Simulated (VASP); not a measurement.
Runs of VASP 6.6.1 on AgBr. The structure is that of space group Fm-3m (No. 225), or close to it. The cells are those of the table. 

| task | cell | cutoff (eV) | gap on the mesh (eV) | pressure (GPa) |
| --- | --- | --- | --- | --- |
| electric field gradients | a = 4.061, b = 4.061, c = 4.081 Å, angles 59.8, 59.8, 60.3°, 2 atoms | 400 | 0.46 | (b) |
| electric field gradients | a = 4.123, b = 4.123, c = 4.081 Å, angles 60.3, 60.3, 59.3°, 2 atoms | 400 | 0.43 | -5.6 |
| single point | a = 4.102, b = 4.102, c = 4.081 Å, angles 60.2, 60.2, 59.7°, 2 atoms | 500 | 0.46 | (c) |
| single point | a = 4.123, b = 4.123, c = 4.163 Å, angles 59.7, 59.7, 60.7°, 2 atoms | 500 | (a) | -6.0 |
| single point | a = 4.123, b = 4.123, c = 4.081 Å, angles 60.3, 60.3, 59.3°, 2 atoms | 500 | 0.43 | -5.4 |
| single point | a = 4.061, b = 4.061, c = 4.081 Å, angles 59.8, 59.8, 60.3°, 2 atoms | 500 | 0.46 | -4.4 |
| single point | a = 4.061, b = 4.061, c = 4.041 Å, angles 60.2, 60.2, 59.7°, 2 atoms | 500 | 0.46 | -4.0 |

Alike in all rows: level LDA; potentials or basis VASP PAW LDA potentials, release 64 (Ag, Br); no spin polarisation; k mesh 7 × 7 × 7; smearing fermi-dirac 0.03 eV.

Estimate the missing entries.

(a) 0.44; (b) -4.6; (c) -5.1.

Caveats: the cell stands under tension; an odd mesh through Γ misses points on the zone boundary, where band edges can lie.

A k mesh can miss the band edges, and the runs leave out spin-orbit coupling on Ag, Br.

Time and hardware: 7 timed runs behind this (inputs of 2 atoms) took 41 to 62 s of wall time each (median 56 s), on one MPI rank of Intel Xeon 8259CL. Launch command: `mpirun -np 1 vasp_std > vasp.out`. The hosts were shared, so the times are rough.
